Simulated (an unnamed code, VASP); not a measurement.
## Two plane-wave programs on AlN

```
CELL_PARAMETERS angstrom
3.30305 0.00000 0.00000
-1.65152 2.86052 0.00000
0.00000 0.00000 4.13472
ATOMIC_POSITIONS crystal
Al 0.33333 0.66667 0.76094
Al 0.66667 0.33333 0.26094
N 0.33333 0.66667 0.22893
N 0.66667 0.33333 0.72893
```

Change from the starting cell: mode 4 frozen in at -0.086 Å, equal normal strain along x, y and z +0.0083.

Alike in both runs: task single point; functional LDA; k mesh 9 × 9 × 6; occupations gaussian, width 0.05 eV; no spin polarisation.

|  | VASP | unnamed code |
| --- | --- | --- |
| version | VASP 6.6.1 | unnamed code |
| potentials or method | VASP PAW LDA potentials, release 64 (Al, N), cutoff 520 eV | scalar-relativistic, plane waves, PAW |
| valence electrons in the cell | 16 | 16 |

The unnamed code gave:

* gap on the k mesh at the Fermi level (eV): 3.51
* least direct gap on the mesh (eV): 3.51
* pressure (GPa): -3.7
* traceless stress, the component that is largest in VASP (GPa): 6.11
* rms of the force components (eV/Å): 0.236

Question: What did VASP give for the same quantities?

Answer: gap on the k mesh at the Fermi level (eV): 3.52; least direct gap on the mesh (eV): 3.52; pressure (GPa): -3.0; traceless stress, the component that is largest in VASP (GPa): 6.09; rms of the force components (eV/Å): 0.248.

LDA's correlation is that of Perdew and Zunger in VASP and of Perdew and Wang (1992) in the unnamed code. Atom by atom the forces differ by 0.012 eV/Å (rms over components).

How long it took:

|  | VASP | unnamed code |
| --- | --- | --- |
| wall time | not given | 0.97 s |
| run on | 1 core | 1 thread |
| processor | Intel Xeon 6975P-C (Granite Rapids) | AMD EPYC 9R45 (Zen 5) |
| launch command | `mpirun -np 1 vasp_std > vasp.out` | `dft run input.yaml --threads 1 --pin off --max-ram 2048MiB --backend cpu --events-out ev --progress --plain --runs-dir out` |

Each time is that of a single run on a host shared with other jobs, which can slow it. A time includes anything else that the run computed. The unnamed code was a development build.
